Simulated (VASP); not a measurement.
# BiTe3 (P-3m1) in VASP: relaxation of cell and atoms with PBE

Aim: the relaxation of cell and atoms of BiTe3 with PBE.

Everything below comes from runs of VASP 6.6.1. Logs are shortened: lines on timing, memory, paths and dates and some standing lists are left out, and cuts for length are marked.

### Step 1. The cell of the first run

Symmetry: P-3m1, No. 164, trigonal system. The conventional cell has a = 5.933 Å, b = 5.933 Å, c = 10.390 Å, α = 90.00°, β = 90.00°, γ = 120.00°. Bi (site symmetry 3m) has 7 Te at 3.41 to 3.46 Å and 1 Bi at 3.57 Å within 4.5 Å. Te (site symmetry 2/m) has 4 Te at 2.97 Å and 4 Bi at 3.46 Å within 3.9 Å. Within 4.5 Å of Te (site symmetry 3m) lie 6 Te at 3.43 Å. Te (site symmetry -3m) has 2 Bi at 3.41 Å and 6 Te at 3.43 Å within 4.5 Å.

The cell was generated, and may not be a known phase.

### Step 2. Relaxation of cell and atoms, PBE

INCAR reads:

```
  ALGO = Normal
  EDIFF = 1E-6
  EDIFFG = -0.08
  ENCUT = 600
  GGA = PE
  IBRION = 2
  ISIF = 3
  ISMEAR = 0
  LASPH = T
  LCHARG = F
  LREAL = F
  LWAVE = F
  NELM = 100
  NSW = 36
  PREC = Accurate
  SIGMA = 0.2
```

KPOINTS reads:

```
k-points
0
Gamma
  3 3 2
```

POSCAR reads:

```
BiTe3
1.0
    5.9330018800      0.0000000000      0.0000000000
   -2.9665009400      5.1381303500      0.0000000000
    0.0000000000      0.0000000000     10.3900070000
Bi Te
2 6
Direct
    0.0000000000      0.0000000000      0.6716432300
    0.0000000000      0.0000000000      0.3283567700
    0.5000000000      0.0000000000      0.5000000000
    0.0000000000      0.5000000000      0.5000000000
    0.5000000000      0.5000000000      0.5000000000
    0.3333333300      0.6666666700      0.9948581800
    0.6666666700      0.3333333300      0.0051418200
    0.0000000000      0.0000000000      0.0000000000
```

Potentials or basis: VASP PAW PBE potentials, release 64 (Bi_d, Te).

On the command line:

```sh
$ cat potpaw_PBE.64/Bi_d/POTCAR potpaw_PBE.64/Te/POTCAR > POTCAR
$ mpirun -np 1 vasp_std > vasp.out
```

OUTCAR:

```text
EDIFF = 1E-6
   EDIFFG = -0.08
   ENCUT = 600
   GGA = PE
   IBRION = 2
   ISIF = 3
   ISMEAR = 0
   LASPH = T
   LREAL = F
   NELM = 100
   NSW = 36
   PREC = Accurate

 ion  position               nearest neighbor table
   1  0.000  0.000  0.672-   8 3.41   3 3.46   3 3.46   4 3.46   4 3.46   5 3.46   5 3.46   2 3.57

   2  0.000  0.000  0.328-   8 3.41   3 3.46   3 3.46   4 3.46   4 3.46   5 3.46   5 3.46   1 3.57

   3  0.500  0.000  0.500-   4 2.97   5 2.97   5 2.97   4 2.97   1 3.46   1 3.46   2 3.46   2 3.46

   4  0.000  0.500  0.500-   5 2.97   5 2.97   3 2.97   3 2.97   1 3.46   2 3.46   1 3.46   2 3.46

   5  0.500  0.500  0.500-   4 2.97   4 2.97   3 2.97   3 2.97   1 3.46   2 3.46   1 3.46   2 3.46

   6  0.333  0.667  0.995-   8 3.43   8 3.43   8 3.43   7 3.43   7 3.43   7 3.43
   7  0.667  0.333  0.005-   8 3.43   8 3.43   8 3.43   6 3.43   6 3.43   6 3.43
   8  0.000  0.000  0.000-   1 3.41   2 3.41   6 3.43   7 3.43   7 3.43   6 3.43   7 3.43   6 3.43

  LATTYP: Found a hexagonal cell.
 ALAT       =     5.9330018800
 C/A-ratio  =     1.7512226037

  Lattice vectors:

 A1 = (   5.9330018800,   0.0000000000,   0.0000000000)
 A2 = (  -2.9665009400,   5.1381303500,   0.0000000000)
 A3 = (   0.0000000000,   0.0000000000,  10.3900070000)

Analysis of symmetry for initial positions (statically):
=====================================================================
 Subroutine PRICEL returns:
 Original cell was already a primitive cell.

 Routine SETGRP: Setting up the symmetry group for a
 hexagonal supercell.

 Subroutine GETGRP returns: Found 12 space group operations
 (whereof 12 operations were pure point group operations)
 out of a pool of 24 trial point group operations.

The static configuration has the point symmetry D_3d.

Analysis of symmetry for dynamics (positions and initial velocities):
=====================================================================
 Subroutine PRICEL returns:
 Original cell was already a primitive cell.

 Routine SETGRP: Setting up the symmetry group for a
 hexagonal supercell.

 Subroutine GETGRP returns: Found 12 space group operations
 (whereof 12 operations were pure point group operations)
 out of a pool of 24 trial point group operations.

The dynamic configuration has the point symmetry D_3d.

 Subroutine INISYM returns: Found 12 space group operations
 (whereof 12 operations are pure point group operations),
 and found     1 'primitive' translations

----------------------------------------------------------------------------------------

                                     Primitive cell

  volume of cell :     316.7346

[... 101 lines left out ...]
     AMIX_MAG =   1.60;   BMIX_MAG =  1.00
  volume/ion in A,a.u.               =      39.59       267.18
  Fermi-wavevector in a.u.,A,eV,Ry     =   0.970564  1.834101 12.816622  0.941995
  Thomas-Fermi vector in A             =   2.100710
   LORBIT       =      0    0 simple, 1 ext, 2 COOP (PROOUT), +10 PAW based schemes
   GGA     = PE    functional components
   LHFCALC =     F    Hartree Fock is set to
   AEXX    =    0.0000 exact exchange contribution
   IVDW    =     0    specifies the selected vdW correction
   LEPSILON=     F    determine dielectric tensor
   LRPA    =     F    only Hartree local field effects (RPA)
 conjugate gradient relaxation of ions
 non-spin polarized calculation
 Gauss-broadening in eV      SIGMA  =   0.20
  energy-cutoff  :      600.00
  volume of cell :      316.73
 maximum number of plane-waves:     10638
 NGX is ok and might be reduce to    48

--------------------------------------- Ionic step        1  -------------------------------------------

 number of electron      66.0000000 magnetization

 Free energy of the ion-electron system (eV)
  ---------------------------------------------------
  ext. energy  EPLUGINS =         0.00000000
  ---------------------------------------------------
  free energy    TOTEN  =       -22.84287024 eV

  energy without entropy =      -22.74396310  energy(sigma->0) =      -22.79341667

------------------------ aborting loop because EDIFF is reached ----------------------------------------

  FORCE on cell =-STRESS in cart. coord.  units (eV):
  Direction    XX          YY          ZZ          XY          YZ          ZX
  --------------------------------------------------------------------------------------
  -------------------------------------------------------------------------------------
  Total        4.3537871      4.3537871     -8.6834295      0.0000000     -0.0000000      0.0000000
  in kB       22.0232967     22.0232967    -43.9244591      0.0000000     -0.0000000      0.0000000
  external PRESSURE =       0.0407115 kB  Pullay stress =       0.0000000 kB
[... 107 lines left out ...]
  FREE ENERGIE OF THE ION-ELECTRON SYSTEM (eV)
  ---------------------------------------------------
  free  energy   TOTEN  =       -23.5499618692 eV

  energy  without entropy=      -23.3820882340  energy(sigma->0) =      -23.46602505

 E-fermi :   4.9072     XC(G=0):  -8.8562

 val. band max:        4.8877596711   @ k =   0.3333   0.0000   0.0000
 cond. band min:       4.9076250484   @ k =   0.0000   0.0000   0.0000
 fundamental gap:      0.0198653773
 Fermi energy:         4.9071585724

 k-point     1 :       0.0000    0.0000    0.0000
  band No.  band energies     occupation
      1     -18.1696      2.00000
      2     -18.0344      2.00000
      3     -18.0344      2.00000
      4     -17.9973      2.00000
      5     -17.9973      2.00000
      6     -17.9821      2.00000
[... 241 lines left out ...]
     38       6.1403      0.00000
     39       6.9862      0.00000

[... ionic steps 4 to 12 ...]

--------------------------------------- Ionic step       13  -------------------------------------------

 number of electron      65.9999990 magnetization

------------------------ aborting loop because EDIFF is reached ----------------------------------------
[... 79 lines left out ...]
--------------------------------------- Ionic step       15  -------------------------------------------

 number of electron      65.9999992 magnetization

 Free energy of the ion-electron system (eV)
  ---------------------------------------------------
  ext. energy  EPLUGINS =         0.00000000
  ---------------------------------------------------
  free energy    TOTEN  =       -23.70092361 eV

  energy without entropy =      -23.59856744  energy(sigma->0) =      -23.64974552

 E-fermi :   4.8154     XC(G=0):  -8.7761

 val. band max:        4.7897741910   @ k =   0.3333   0.0000   0.0000
 cond. band min:       4.8356548561   @ k =   0.3333   0.3333   0.0000
 fundamental gap:      0.0458806651
 Fermi energy:         4.8153756090

 k-point     1 :       0.0000    0.0000    0.0000
  band No.  band energies     occupation
      1     -18.2567      2.00000
      2     -18.1579      2.00000
      3     -18.1579      2.00000
      4     -18.1202      2.00000
      5     -18.1202      2.00000
      6     -18.1098      2.00000
[... 276 lines left out ...]
  FREE ENERGIE OF THE ION-ELECTRON SYSTEM (eV)
  ---------------------------------------------------
  free  energy   TOTEN  =       -23.7009236057 eV

  energy  without entropy=      -23.5985674437  energy(sigma->0) =      -23.64974552

 reached required accuracy - stopping structural energy minimisation
```

OSZICAR:

```text
N       E                     dE             d eps       ncg     rms          rms(c)
DAV:   1     0.567444194170E+03    0.56744E+03   -0.29755E+04   468   0.165E+03
DAV:   2     0.332220354896E+02   -0.53422E+03   -0.52385E+03   534   0.358E+02
DAV:   3    -0.202045433470E+02   -0.53427E+02   -0.51658E+02   553   0.128E+02
[... 154 lines left out ...]
DAV:   3    -0.237013586012E+02    0.46490E-02   -0.14070E-02   586   0.909E-01    0.121E-01
DAV:   4    -0.237009229651E+02    0.43564E-03   -0.19444E-03   633   0.333E-01    0.122E-01
DAV:   5    -0.237009190294E+02    0.39357E-05   -0.70492E-05   625   0.449E-02    0.887E-02
DAV:   6    -0.237009233687E+02   -0.43393E-05   -0.72152E-05   483   0.474E-02    0.845E-03
DAV:   7    -0.237009236057E+02   -0.23695E-06   -0.45869E-06   476   0.139E-02
  15 F= -.23700924E+02 E0= -.23649746E+02  d E =-.374411E-02
```

CONTCAR:

```text
BiTe3
   1.00000000000000
     6.0938730278749844    0.0000000000000000   -0.0000000000000000
    -3.0469365139374922    5.2774488508874988    0.0000000000000002
    -0.0000000000000000   -0.0000000000000003    9.2190277840823160
  Bi              Te
     2     6
Direct
     0.0000000000000000    0.0000000000000000    0.6667516799369598
     1.0000000000000000    1.0000000000000000    0.3332483200630399
     0.5000000000000000    1.0000000000000000    0.5000000000000000
     1.0000000000000000    0.5000000000000000    0.5000000000000000
     0.5000000000000000    0.5000000000000000    0.5000000000000000
     0.3333333300000021    0.6666666699999979    0.9685935957416054
     0.6666666699999979    0.3333333300000021    0.0314064042583947
     1.0000000000000000    1.0000000000000000    0.0000000000000000

  0.00000000E+00  0.00000000E+00  0.00000000E+00
  0.00000000E+00  0.00000000E+00  0.00000000E+00
  0.00000000E+00  0.00000000E+00  0.00000000E+00
  0.00000000E+00  0.00000000E+00  0.00000000E+00
  0.00000000E+00  0.00000000E+00  0.00000000E+00
  0.00000000E+00  0.00000000E+00  0.00000000E+00
  0.00000000E+00  0.00000000E+00  0.00000000E+00
  0.00000000E+00  0.00000000E+00  0.00000000E+00
```

Run time: 19 min. Hardware: 1 thread of Intel Xeon Platinum 8259CL at 2.50GHz (Skylake/Cascade Lake), shared host; peak memory 0.53 GiB.

Results:

* Free energy: -23.7009 eV
* Relaxed volume: 37.06 Å³/atom
* Relaxed cell: a = 6.094 Å, b = 6.094 Å, c = 9.219 Å, α = 90.00°, β = 90.00°, γ = 120.00°
* Space group after relaxing (to 0.1 Å): P-3m1 (No. 164)
* Energy gained by relaxing: 107.3 meV/atom
* Ionic steps: 15
* Pressure after relaxing: 0.2 GPa
* Largest force after relaxing: 0.073 eV/Å
* Band gap on the k mesh: zero (bands 33 and 34 overlap by 1.08 eV)

Forces on the atoms (eV/Å):
```
Bi   0.000  0.000 -0.073
Bi   0.000  0.000  0.073
Te   0.000  0.000  0.000
Te   0.000  0.000  0.000
Te   0.000  0.000  0.000
Te   0.000  0.000  0.055
Te   0.000  0.000 -0.055
Te   0.000  0.000  0.000
```

The path:
| step | energy change (eV) | largest force (eV/Å) | pressure (GPa) | volume (Å³) |
| --- | --- | --- | --- | --- |
| 1 | 0.0000 | 0.5030 | 0.00 | 316.73 |
| 2 | -0.5480 | 0.4259 | -1.25 | 316.12 |
| 3 | -0.7071 | 0.3263 | -1.70 | 314.95 |
| 4 | -0.7193 | 0.2946 | -1.76 | 314.51 |
| 5 | -0.7773 | 0.2834 | 0.84 | 291.96 |
| 6 | -0.8079 | 0.1021 | -0.22 | 299.89 |
| 7 | -0.8164 | 0.1219 | -0.01 | 298.73 |
| 8 | -0.8165 | 0.1247 | 0.02 | 298.57 |
| 9 | -0.8184 | 0.1336 | 0.01 | 298.65 |
| 10 | -0.8245 | 0.1537 | -0.03 | 298.90 |
| 11 | -0.8375 | 0.1606 | -0.12 | 299.39 |
| 12 | -0.8543 | 0.1794 | -0.30 | 300.38 |
| 13 | -0.8559 | 0.1688 | -0.25 | 299.99 |
| 14 | -0.8590 | 0.1385 | -0.10 | 298.82 |
| 15 | -0.8581 | 0.0731 | 0.21 | 296.48 |

Final structure:
```yaml
crystal:
  lattice:
    - [6.09387, 0.00000, 0.00000]
    - [-3.04694, 5.27745, 0.00000]
    - [0.00000, 0.00000, 9.21903]
  atoms:
    - { symbol: Bi, position: [0.00000, 0.00000, 0.66675] }
    - { symbol: Bi, position: [0.00000, 0.00000, 0.33325] }
    - { symbol: Te, position: [0.50000, 0.00000, 0.50000] }
    - { symbol: Te, position: [0.00000, 0.50000, 0.50000] }
    - { symbol: Te, position: [0.50000, 0.50000, 0.50000] }
    - { symbol: Te, position: [0.33333, 0.66667, 0.96859] }
    - { symbol: Te, position: [0.66667, 0.33333, 0.03141] }
    - { symbol: Te, position: [0.00000, 0.00000, 0.00000] }
```

Caveat: the k points lie up to 0.40 Å⁻¹ apart in the final cell, too coarse for converged energies and pressures of a metal; spin-orbit coupling is left out, which moves the levels of the heavy elements; the relaxation stopped at a loose force limit of 0.08 eV/Å, so its end isn't a converged minimum.

The gap in the log of VASP goes by the Fermi energy; the results here count the filled bands.